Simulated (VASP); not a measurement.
TiN, 2 atoms in the cell. The structure is cubic, space group Fm-3m (No. 225). Conventional cell: a = 4.247 Å, b = 4.247 Å, c = 4.247 Å, α = 90.00°, β = 90.00°, γ = 90.00°. Within 2.8 Å of Ti (site symmetry m-3m) lie 6 N at 2.12 Å. N (site symmetry m-3m) has 6 Ti at 2.12 Å within 2.8 Å. 

```yaml
Program: VASP 6.6.1
Task: single point
Functional: PBE
Potentials_or_basis: VASP PAW PBE potentials, release 64 (Ti_sv, N)
Cutoff: 520 eV
k_mesh: 20 × 20 × 20
Occupations: gaussian, width 0.15 eV
Spin: collinear spin
Starting_moments: "[0.75, 0.0] μB"
Fixed_moment: 0.75 μB
Dipole_correction: no
Further_INCAR_settings: ALGO = Normal; EDIFF = 1e-06; NBANDS = 20
```

Potentials or basis: VASP PAW PBE potentials, release 64 (Ti_sv, N).

Run with:

```console
$ cat potpaw_PBE.64/Ti_sv/POTCAR potpaw_PBE.64/N/POTCAR > POTCAR
$ mpirun -np 1 vasp_std > vasp.out
```

Hardware: 1 thread of Oxide Virtual Turin-like Processor (shared host).

Problem. Estimate the wall time of this run.

Solution. It took 5.3 min on 1 thread of Oxide Virtual Turin-like Processor (shared host), peak memory 0.23 GiB. Counts: scf iterations 14, k points 256.
